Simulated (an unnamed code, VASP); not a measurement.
# One calculation of Os3N2, two programs

```xyz
5
Lattice="3.2062 0.0000 0.0000 -1.6031 2.7767 0.0000 0.0000 0.0000 6.9867" Properties=species:S:1:pos:R:3 pbc="T T T"
Os    0.0000    0.0000    0.0000
Os    0.0000    1.8511    4.8887
Os    1.6031    0.9256    2.0981
N     0.0000    1.8511    2.6564
N     1.6031    0.9256    4.3304
```

Alike in both runs: task relaxation of cell and atoms; functional PBE; k mesh 12 × 12 × 6; occupations gaussian, width 0.1 eV; no spin polarisation.

|  | VASP | unnamed code |
| --- | --- | --- |
| version | VASP 6.6.1 | unnamed code |
| potentials or method | VASP PAW PBE potentials, release 64 (Os, N) | scalar-relativistic, plane waves, PAW |
| plane-wave cutoff (eV) | 600 | 420 |
| valence electrons in the cell | 34 | 58 |

|  | VASP | unnamed code | unnamed code less VASP |
| --- | --- | --- | --- |
| gap on the k mesh at the Fermi level, each at its own relaxed structure (eV) | none | none | - |
| relaxed volume (Å³/atom) | 12.53 | 15.32 | +2.794 |
| relaxed length of the cell vector where the two differ most in proportion (Å) | 6.964 | 9.585 | +2.6202 |

A gap of «none» marks a metal or a gap that the smearing closes. VASP's potentials hold 34 valence electrons a cell and the unnamed code's 58, so a difference there can come from the potentials and not from the codes.

Neither program's run includes spin-orbit coupling.

Cost of the runs:

|  | VASP | unnamed code |
| --- | --- | --- |
| wall time | not given | 5.7 min |
| run on | 1 core | 1 thread |
| processor | virtual AMD Turin | Arm Neoverse V2 |
| launch command | `mpirun -np 1 vasp_std > vasp.out` | `dft run input.yaml --threads 1 --pin off --max-ram 2560MiB --backend cpu --events-out ev --progress --plain --runs-dir out` |

Each run was timed once on a shared host, so it is rough. The unnamed code's time covers its whole relaxation, of 31 steps. The unnamed code was a development build.
